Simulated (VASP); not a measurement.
Set up this calculation in VASP 6.6.1, as the native input.

* Task: single point
* Functional: PBE
* Potentials or basis: VASP PAW PBE potentials, release 64 (F, Cu)
* Cutoff: 600 eV
* k mesh: 11 × 11 × 11
* Occupations: methfessel-paxton, width 0.198 eV
* Spin: no spin polarisation
* Dipole correction: no
* Further INCAR settings: ALGO = Normal; EDIFF = 1e-06; NBANDS = 16

The structure of CuF lies in POSCAR:

```
CuF
1.0
    2.9250080000      0.0000000000      0.0000000000
    0.0000000000      2.9250080000      0.0000000000
    0.0000000000      0.0000000000      2.9250080000
F Cu
1 1
Direct
    0.5000000000      0.5000000000      0.5000000000
    0.0000000000      0.0000000000      0.0000000000
```

One way to write it, as run:

INCAR

```
SYSTEM = CuF
ALGO = Normal ; EDIFF = 1E-6
ENCUT = 600 ; GGA = PE
GGA_COMPAT = .False. ; ISIF = 2
ISMEAR = 1 ; LASPH = .True.
LCHARG = .False. ; LREAL = .False.
LWAVE = .False. ; NBANDS = 16
NELM = 120 ; PREC = Accurate
SIGMA = 0.198
```

KPOINTS

```
k-points
0
Gamma
  11 11 11
  0 0 0
```

Potentials or basis: VASP PAW PBE potentials, release 64 (F, Cu).

Launch:

```console
$ cat potpaw_PBE.64/F/POTCAR potpaw_PBE.64/Cu/POTCAR > POTCAR
$ mpirun -np 1 vasp_std > vasp.out
```

Results of the run:

- Pressure: -9.7 GPa
- Band gap on the k mesh: zero (bands 9 and 10 overlap by 0.22 eV)

Caveat: the cell stands under tension; semilocal functionals underestimate gaps, and a narrow one can read as zero.

Wall time 12 s on 1 thread of Intel Xeon 8481C, on a shared host, peak memory 0.15 GiB.
